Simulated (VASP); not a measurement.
Crystal: ScAl.

```
Sc Al
1.0
     0.00000    2.42605    2.42605
     2.42605    0.00000    2.42605
     2.42605    2.42605    0.00000
Sc Al
1 1
Direct
  0.00000 0.00000 0.00000
  0.50000 0.50000 0.50000
```

The cell was generated, and may not be a known phase.

```yaml
Program: VASP 6.6.1
Task: relaxation of cell and atoms
Functional: PBE
Potentials_or_basis: VASP PAW PBE potentials, release 64 (Sc_sv, Al)
Cutoff: 500 eV
k_mesh: 6 × 6 × 6
Occupations: gaussian, width 0.1 eV
Spin: no spin polarisation
```

At the start: pressure 57.6 GPa; volume 14.28 Å³/atom.

Task: How do energy, volume and symmetry change on relaxing?

Result: Over 4 steps the energy falls by 1065.1 meV/atom and the volume is 22.69 Å³/atom (+58.9 %); space group Fm-3m (No. 225, to 0.1 Å) before and after.

The path:
```csv
step,energy change (eV),largest force (eV/Å),pressure (GPa),volume (Å³)
1,0.0000,0.0000,57.57,28.56
2,-1.8496,0.0000,-7.56,55.45
3,-2.1296,0.0000,0.50,44.88
4,-2.1303,0.0000,-0.11,45.38
```

Final structure:
```xyz
2
Lattice="0.0000 2.8311 2.8311 2.8311 0.0000 2.8311 2.8311 2.8311 0.0000" Properties=species:S:1:pos:R:3 pbc="T T T"
Sc    5.6622    2.8311    2.8311
Al    2.8311    2.8311    2.8311
```

Caveat: the k points lie up to 0.32 Å⁻¹ apart in the final cell, too coarse for converged energies and pressures of a metal; the volume moved by over 15 % at a fixed basis, so the end points are rough.

Cost: the PBE cell relaxation behind this (2 atoms in its input) took 15 s of wall time on one MPI rank of Intel Xeon 8481C. The command was `mpirun -np 1 vasp_std > vasp.out`. The host was shared, so the time is rough.
